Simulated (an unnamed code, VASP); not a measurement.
One calculation of Ta2N, two programs

```
CELL_PARAMETERS angstrom
9.33859 0.00000 0.00000
-4.66929 8.08745 0.00000
0.00000 0.00000 9.73968
ATOMIC_POSITIONS crystal
Ta 0.22222 0.11111 0.37264
Ta 0.22222 0.11111 0.87264
Ta 0.22222 0.44444 0.37264
Ta 0.22222 0.44444 0.87264
Ta 0.22222 0.77778 0.37264
Ta 0.22222 0.77778 0.87264
Ta 0.55556 0.11111 0.37264
Ta 0.55556 0.11111 0.87264
Ta 0.55556 0.44444 0.37264
Ta 0.55556 0.44444 0.87264
Ta 0.55556 0.77778 0.37264
Ta 0.55556 0.77778 0.87264
Ta 0.88889 0.11111 0.37264
Ta 0.88889 0.11111 0.87264
Ta 0.88889 0.44444 0.37264
Ta 0.88889 0.44444 0.87264
Ta 0.88889 0.77778 0.37264
Ta 0.88889 0.77778 0.87264
Ta 0.11111 0.22222 0.12736
Ta 0.11111 0.22222 0.62736
Ta 0.11111 0.55556 0.12736
Ta 0.11111 0.55556 0.62736
Ta 0.11111 0.88889 0.12736
Ta 0.11111 0.88889 0.62736
Ta 0.44444 0.22222 0.12736
Ta 0.44444 0.22222 0.62736
Ta 0.44444 0.55556 0.12736
Ta 0.44444 0.55556 0.62736
Ta 0.44444 0.88889 0.12736
Ta 0.44444 0.88889 0.62736
Ta 0.77778 0.22222 0.12736
Ta 0.77778 0.22222 0.62736
Ta 0.77778 0.55556 0.12736
Ta 0.77778 0.55556 0.62736
Ta 0.77778 0.88889 0.12736
Ta 0.77778 0.88889 0.62736
N 0.00000 0.00000 0.00000
N 0.00000 0.00000 0.50000
N 0.00000 0.33333 0.00000
N 0.00000 0.33333 0.50000
N 0.00000 0.66667 0.00000
N 0.00000 0.66667 0.50000
N 0.33333 0.00000 0.00000
N 0.33333 0.00000 0.50000
N 0.33333 0.33333 0.00000
N 0.33333 0.33333 0.50000
N 0.33333 0.66667 0.00000
N 0.33333 0.66667 0.50000
N 0.66667 0.00000 0.00000
N 0.66667 0.00000 0.50000
N 0.66667 0.33333 0.00000
N 0.66667 0.33333 0.50000
N 0.66667 0.66667 0.00000
N 0.66667 0.66667 0.50000
```

Alike in both runs: task single point; functional PBE; k mesh 3 × 3 × 1; occupations gaussian, width 0.05 eV; no spin polarisation.

```csv
,VASP,unnamed code
version,VASP 6.6.1,unnamed code
potentials or method,"VASP PAW PBE potentials, release 64 (Ta_pv, N)","scalar-relativistic, plane waves, PAW"
plane-wave cutoff (eV),520,420
valence electrons in the cell,486,558
```

```tsv
	VASP	unnamed code	unnamed code less VASP
gap on the k mesh at the Fermi level (eV)	none	none	-
rms of the force components (eV/Å)	0.071	0.048	-0.0233
```

Atom by atom the forces differ by 0.023 eV/Å (rms over components). A gap of «none» marks a metal or a gap that the smearing closes. With one functional, cell and mesh, what is left measures potentials, basis and numerics. VASP's potentials hold 486 valence electrons a cell and the unnamed code's 558, so a difference there can come from the potentials and not from the codes. The unnamed code's warnings: structure snapped to symmetry.

The k mesh is coarse, so the values compare programs but aren't converged. Spin-orbit coupling is off throughout.

Cost of the runs:

|  | VASP | unnamed code |
| --- | --- | --- |
| wall time | not given | 13 s |
| run on | 1 core | 8 threads |
| processor | Intel Xeon Platinum 8259CL (Skylake/Cascade Lake) | Arm Neoverse N1 |
| launch command | `mpirun -np 1 vasp_std > vasp.out` | `dft run input.yaml --threads 8 --pin off --max-ram 16384MiB --backend cpu --events-out ev --progress --plain --runs-dir out` |

Each time is that of a single run on a shared host, so it is rough. A run may also have computed things that aren't shown. The unnamed code was a development build.
